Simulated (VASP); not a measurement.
Wanted: the native input for a VASP 6.6.1 run.

```
Task                   : single point
Functional             : PBEsol
Potentials or basis    : VASP PAW PBE potentials, release 64 (Mo_sv, S)
Cutoff                 : 500 eV
k mesh                 : 6 × 6 × 2
Occupations            : gaussian, width 0.01 eV
Spin                   : no spin polarisation
Dipole correction      : no
Further INCAR settings : ALGO = Normal; EDIFF = 1e-06; NBANDS = 35
```

The structure of MoS2 lies in POSCAR:

```
MoS2
1.0
    3.1414593385      0.0000000000      0.0000000000
   -1.5707296693      2.7205835921      0.0000000000
    0.0000000000      0.0000000000     12.5714906027
Mo S
2 4
Direct
    0.3333333333      0.6666666667      0.2500000000
    0.6666666667      0.3333333333      0.7500000000
    0.3333333333      0.6666666667      0.6259912570
    0.6666666667      0.3333333333      0.1259912570
    0.3333333333      0.6666666667      0.8740087430
    0.6666666667      0.3333333333      0.3740087430
```

One way to write it, as run:

INCAR

```
PREC = Accurate ; ENCUT = 500
EDIFF = 1E-6 ; ISMEAR = 0
SIGMA = 0.01 ; LREAL = F
LASPH = T ; NELM = 120
ALGO = Normal ; ISIF = 2
LWAVE = F ; LCHARG = F
GGA = PS ; NBANDS = 35
GGA_COMPAT = F
```

KPOINTS

```
regular mesh
0
Gamma
  6 6 2
```

Potentials or basis: VASP PAW PBE potentials, release 64 (Mo_sv, S).

Command:

```sh
$ cat potpaw_PBE.64/Mo_sv/POTCAR potpaw_PBE.64/S/POTCAR > POTCAR
$ mpirun -np 1 vasp_std > vasp.out
```

Results of the run:

```json
{"Pressure": "0.0 GPa", "Largest force": "0.006 eV/Å", "Band gap on the k mesh": "0.99 eV (least direct gap 1.74 eV)"}
```

Caveat: the PAW data sets were made with another functional, which shifts forces and pressure a little; this functional lacks dispersion, which binds layers or chains, so the pressure and a relaxed spacing across them are unreliable.

It took 59 s on 1 thread of Intel Xeon 8481C, on a shared host, peak memory 0.23 GiB.
